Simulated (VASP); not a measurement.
**InP (zincblende type): single point with r2SCAN**

The system is InP (zincblende type).

```
In P
1.0
     0.00000    2.64729    2.64729
     2.64729    0.00000    2.64729
     2.64729    2.64729    0.00000
In P
1 1
Direct
  0.00000 0.00000 0.00000
  0.25000 0.25000 0.25000
```

* Program: VASP 6.6.1
* Task: single point
* Functional: r2SCAN
* Potentials or basis: VASP PAW PBE potentials, release 64 (In_d, P)
* Cutoff: 550 eV
* k mesh: 12 × 12 × 12
* Occupations: fermi-dirac, width 0.08 eV
* Spin: no spin polarisation

| Item | Value |
| --- | --- |
| Pressure | 45.9 GPa |
| Band gap on the k mesh | 1.33 eV (least direct gap 2.78 eV) |

Levels at points of the mesh, in eV from the valence-band top:
```tsv
k point	band 6	band 7	band 8	band 9	band 10	band 11	band 12	band 13
(0.00, 0.00, 0.00)	-14.70	0.00	0.00	0.00	2.78	4.18	4.18	4.18
(0.50, 0.00, 0.00)	-11.54	-8.04	-1.61	-1.61	2.54	4.94	4.94	7.87
(0.50, 0.50, 0.00)	-10.52	-7.59	-3.75	-3.75	1.33	2.21	11.19	12.21
```

It used 150 s of CPU time on 1 thread of Intel(R) Xeon(R) Processor (Emerald Rapids), with other jobs on the host.

Caveat: the cell stands under pressure; the PAW data sets were made with another functional, which shifts forces and pressure a little; spin-orbit coupling is left out, which moves the levels of the heavy elements. A k mesh can miss the band edges.
